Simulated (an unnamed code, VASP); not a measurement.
One calculation of Au, two programs

Contents of POSCAR:

```
Au
1.0
    0.0000000000      1.9841350000      2.1068650000
    1.9841350000      0.0000000000      2.1068650000
    1.9841350000      1.9841350000      0.0000000000
Au
1
Direct
    0.0000000000      0.0000000000      0.0000000000
```

File INCAR.step1:

```
SYSTEM = Au
PREC     = Accurate       ! precision mode
ENCUT    = 520            ! plane-wave cutoff, eV
ISMEAR   = 0              ! smearing method
SIGMA    = 0.15           ! smearing width, eV
LREAL    = .False.        ! projectors in reciprocal space
LASPH    = .True.         ! aspherical terms in the spheres
NELM     = 80             ! most SCF steps
NBANDS   = 12             ! bands
GGA      = PE             ! functional
ALGO     = Normal         ! electronic algorithm
EDIFF    = 1E-4           ! SCF threshold, eV
LWAVE    = .True.         ! write WAVECAR
LCHARG   = .False.        ! write CHGCAR
```

Contents of INCAR.step2:

```
SYSTEM = Au
PREC     = Accurate       ! precision mode
ENCUT    = 520            ! plane-wave cutoff, eV
EDIFF    = 1E-6           ! SCF threshold, eV
ISMEAR   = 0              ! smearing method
SIGMA    = 0.15           ! smearing width, eV
LREAL    = .False.        ! projectors in reciprocal space
LASPH    = .True.         ! aspherical terms in the spheres
NELM     = 80             ! most SCF steps
ALGO     = Normal         ! electronic algorithm
ISIF     = 2              ! what is computed and relaxed
LWAVE    = .False.        ! write WAVECAR
LCHARG   = .False.        ! write CHGCAR
METAGGA  = R2SCAN         ! meta-GGA
LMIXTAU  = .True.       
NBANDS   = 12             ! bands
ISTART   = 1
```

KPOINTS

```
Automatic mesh
0
Gamma
  20 20 20
  0 0 0
```

Input for the unnamed code:

```yaml
crystal:
  lattice:
    - [0.0, 1.984135, 2.106865]
    - [1.984135, 0.0, 2.106865]
    - [1.984135, 1.984135, 0.0]
  atoms:
    - { symbol: Au, position: [0.0, 0.0, 0.0] }
basis:
  ecutwfc: 500
kpoints:
  mp_grid: { grid: [20, 20, 20] }
hamiltonian:
  xc: r2scan
scf:
  occupations: { method: gaussian, width: 0.15 }
output:
  forces: true
  stress: true
  eigenvalues: true
```

Change from the starting cell: strain -0.030 along x and y, +0.030 along z, atoms carried along.

Alike in both runs: task single point; functional r2SCAN; k mesh 20 × 20 × 20; occupations gaussian, width 0.15 eV; no spin polarisation.

```csv
,VASP,unnamed code
version,VASP 6.6.1,unnamed code
potentials or method,"VASP PAW PBE potentials, release 64 (Au)","scalar-relativistic, plane waves, PAW"
plane-wave cutoff (eV),520,500
valence electrons in the cell,11,19
```

```csv
,VASP,unnamed code,unnamed code less VASP
gap on the k mesh at the Fermi level (eV),none,none,-
pressure (GPa),10.8,10.3,-0.42
"traceless stress, the component that is largest in VASP (GPa)",-1.78,-1.73,+0.044
```

VASP's potentials were made for PBE, not for r2SCAN. A gap of «none» marks a metal or a gap that the smearing closes. The functional is the same, so the differences come from potentials, cutoffs and numerics. VASP's potentials hold 11 valence electrons a cell and the unnamed code's 19, so a difference there can come from the potentials and not from the codes.

Spin-orbit coupling is off throughout.

Cost of the runs:

|  | unnamed code | VASP |
| --- | --- | --- |
| wall time | 33 s | not given |
| run on | 1 thread | 1 core |
| processor | Intel Xeon at 2.5 GHz (Skylake/Cascade Lake) | Intel Xeon 8259CL |
| launch command | `dft run input.yaml --threads 1 --pin off --max-ram 2560MiB --backend cpu --events-out ev --progress --plain --runs-dir out` | `mpirun -np 1 vasp_std > vasp.out` |

Each time is that of a single run on a host shared with other jobs, which can slow it. A run may also have computed things that aren't shown. The unnamed code was a development build.
